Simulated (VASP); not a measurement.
AlIn15P15 (a cell with a defect), 31 atoms in the cell. The cell holds a defect, 31 atoms: a = 10.233 Å, b = 10.233 Å, c = 10.233 Å, α = 109.47°, β = 109.47°, γ = 109.47°. 

- Program: VASP 6.6.1
- Task: single point
- Functional: PBE
- Potentials or basis: VASP PAW PBE potentials, release 64 (In_d, Al, P)
- Cutoff: 400 eV
- k mesh: 1 × 1 × 1
- Occupations: fermi-dirac, width 0.01 eV
- Spin: no spin polarisation
- Dipole correction: no
- Charge: 3
- Further INCAR settings: LREAL = Auto; ALGO = Normal; EDIFF = 1e-06; NBANDS = 158; NELECT = 270.0

Potentials or basis: VASP PAW PBE potentials, release 64 (In_d, Al, P).

Command:

```sh
$ cat potpaw_PBE.64/In_d/POTCAR potpaw_PBE.64/Al/POTCAR potpaw_PBE.64/P/POTCAR > POTCAR
$ mpirun -np 1 vasp_gam > vasp.out
```

Hardware: 1 thread of Intel Xeon 8481C, with other jobs on the host.

Problem. How long does it take, and how much memory?

Solution. Run time: 3.4 min on 1 thread of Intel Xeon 8481C, on a shared host, peak memory 0.67 GiB. Counts: scf iterations 16, k points 1.
